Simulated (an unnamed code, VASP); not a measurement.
# Two plane-wave programs on HfN

```xyz
4
Lattice="3.1241 0.0000 0.0000 -1.5621 2.7056 0.0000 0.0000 0.0000 5.6135" Properties=species:S:1:pos:R:3 pbc="T T T"
Hf    0.0000    0.0000    0.0000
Hf    0.0000    0.0000    2.8068
N     0.0000    1.8037    1.4034
N     1.5621    0.9019    4.2102
```

Alike in both runs: functional PBEsol; k mesh 10 × 10 × 8; occupations gaussian, width 0.05 eV; no spin polarisation.

The unnamed code relaxed the structure, and its values are those at the end. VASP's run is a single point on that final structure, the one shown.

```csv
,VASP,unnamed code
version,VASP 6.6.1,unnamed code
potentials or method,"VASP PAW PBE potentials, release 64 (Hf_pv, N)","scalar-relativistic, plane waves, PAW"
plane-wave cutoff (eV),520,420
valence electrons in the cell,30,62
```

|  | VASP | unnamed code | unnamed code less VASP |
| --- | --- | --- | --- |
| gap on the k mesh at the Fermi level (eV) | none | none | - |
| pressure (GPa) | -2.0 | 0.0 | +1.96 |

VASP's potentials were made for PBE, not for PBEsol. A gap of «none» marks a metal or a gap that the smearing closes. With one functional, cell and mesh, what is left measures potentials, basis and numerics. VASP's potentials hold 30 valence electrons a cell and the unnamed code's 62, so a difference there can come from the potentials and not from the codes.

Spin-orbit coupling is off throughout.
